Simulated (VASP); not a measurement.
Wanted: the native input for a VASP 6.6.1 run.

| Item | Value |
| --- | --- |
| Task | single point |
| Functional | PBEsol |
| Potentials or basis | VASP PAW PBE potentials, release 64 (W_sv, S) |
| Cutoff | 520 eV |
| k mesh | 12 × 12 × 1 |
| Occupations | gaussian, width 0.02 eV |
| Spin | no spin polarisation |
| Dipole correction | yes |
| Further INCAR settings | ALGO = Normal; EDIFF = 1e-07; NBANDS = 20 |

The structure of WS2 (2H sheet) lies in POSCAR:

```
WS2
1.0
    3.1455172623      0.0000000000      0.0000000000
   -1.5727586312      2.7240978572      0.0000000000
    0.0000000000      0.0000000000     30.2307973600
W S
1 2
Direct
    0.3333333333      0.6666666667      0.2977096467
    0.6666666667      0.3333333333      0.3495436088
    0.6666666667      0.3333333333      0.2458756845
```

The input as run:

INCAR

```
PREC     = Accurate       # precision mode
ENCUT    = 520            # plane-wave cutoff, eV
EDIFF    = 1E-7           # SCF threshold, eV
ISMEAR   = 0              # smearing method
SIGMA    = 0.02           # smearing width, eV
LREAL    = False          # projectors in reciprocal space
LASPH    = True           # aspherical terms in the spheres
NELM     = 80             # most SCF steps
ALGO     = Normal         # electronic algorithm
ISIF     = 2              # what is computed and relaxed
LWAVE    = False          # write WAVECAR
LCHARG   = True           # write CHGCAR
LDIPOL   = True         
IDIPOL   = 3            
DIPOL    = 0.5 0.5 0.298
GGA      = PS             # functional
LELF     = True           # ELF
LVHAR    = True         
LVACPOTAV= True         
NBANDS   = 20             # bands
```

KPOINTS

```
Automatic mesh
0
Gamma
  12 12 1
```

Potentials or basis: VASP PAW PBE potentials, release 64 (W_sv, S).

Run with:

```bash
$ cat potpaw_PBE.64/W_sv/POTCAR potpaw_PBE.64/S/POTCAR > POTCAR
$ mpirun -np 1 vasp_std > vasp.out
```

Results of the run:

```json
{"Largest force": "0.021 eV/Å", "Band gap on the k mesh": "1.94 eV, direct", "Ionisation potential of the upper face": "5.71 eV"}
```

Caveat: the PAW data sets were made with another functional, which shifts forces and pressure a little; spin-orbit coupling is left out, which moves the levels of the heavy elements.

Wall time 100 s on 1 thread of Intel(R) Xeon(R) 6975P-C (Granite Rapids), with other jobs on the host, peak memory 0.4 GiB.
